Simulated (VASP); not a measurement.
Set up this calculation in VASP 6.6.1, as the native input.

* Task: relaxation of cell and atoms
* Functional: r2SCAN
* Potentials or basis: VASP PAW PBE potentials, release 64 (Al, Ga_d, As)
* Cutoff: 550 eV
* k mesh: 6 × 6 × 4
* Occupations: gaussian, width 0.1 eV
* Spin: no spin polarisation
* Dipole correction: no
* Further INCAR settings: ALGO = Normal; EDIFF = 1e-07; IBRION = 2; EDIFFG = -0.05; NSW = 80; ISIF = 3

The system is AlGaAs2.

```
Al Ga As
1.0
     3.62638    0.00000    0.00000
     0.00000    3.62638    0.00000
     0.00000    0.00000    5.10977
Al Ga As
1 1 2
Cartesian
  1.8132 1.8132 2.5549
  0.0000 0.0000 0.0000
  1.8132 0.0000 3.7765
  0.0000 1.8132 1.3332
```

These files were run (other wordings do the same):

POSCAR

```
AlGaAs2
1.0
    3.6263799480      0.0000000000      0.0000000000
    0.0000000000      3.6263799480      0.0000000000
    0.0000000000      0.0000000000      5.1097692483
Al Ga As
1 1 2
Direct
    0.5000000000      0.5000000000      0.5000000000
    0.0000000000      0.0000000000      0.0000000000
    0.5000000000      0.0000000000      0.7390831726
    0.0000000000      0.5000000000      0.2609168274
```

INCAR.step1

```
PREC = Accurate ; ENCUT = 550
ISMEAR = 0 ; SIGMA = 0.1
LREAL = F ; LASPH = T
NELM = 120 ; GGA = PE
ALGO = Normal ; EDIFF = 1E-5
LWAVE = T ; LCHARG = F
GGA_COMPAT = F ; IBRION = 2
ISIF = 3 ; EDIFFG = -0.005
NELMIN = 4 ; NSW = 100
```

INCAR.step2

```
PREC = Accurate ; ENCUT = 550
EDIFF = 1E-7 ; ISMEAR = 0
SIGMA = 0.1 ; LREAL = F
LASPH = T ; NELM = 120
ALGO = Normal ; ISIF = 3
LWAVE = F ; LCHARG = F
METAGGA = R2SCAN ; LMIXTAU = T
IBRION = 2 ; NSW = 80
EDIFFG = -0.05 ; ISTART = 1
GGA_COMPAT = F ; NELMIN = 4
```

KPOINTS

```
regular mesh
0
Gamma
  6 6 4
```

Potentials or basis: VASP PAW PBE potentials, release 64 (Al, Ga_d, As).

The run is started by

```sh
$ cat potpaw_PBE.64/Al/POTCAR potpaw_PBE.64/Ga_d/POTCAR potpaw_PBE.64/As/POTCAR > POTCAR
$ cp INCAR.step1 INCAR
$ mpirun -np 1 vasp_std > vasp.out
$ cp INCAR.step2 INCAR
$ mpirun -np 1 vasp_std > vasp.out
```

It gave:

```
Relaxed volume                        : 22.74 Å³/atom
Relaxed cell                          : a = 4.014 Å, b = 4.014 Å, c = 5.646 Å, α = 90.00°, β = 90.00°, γ = 90.00°
Space group after relaxing (to 0.1 Å) : P-4m2 (No. 115)
Energy gained by relaxing             : 651.7 meV/atom
Ionic steps                           : 7
Pressure after relaxing               : 0.2 GPa
Largest force after relaxing          : 0.018 eV/Å
Band gap on the k mesh                : 1.47 eV (least direct gap 1.56 eV)
```

Caveat: the volume moved by over 15 % at a fixed basis, so the end points are rough; the PAW data sets were made with another functional, which shifts forces and pressure a little.

It took 7 min on 1 thread of Intel(R) Xeon(R) 6975P-C (Granite Rapids), on a shared host, peak memory 0.21 GiB.
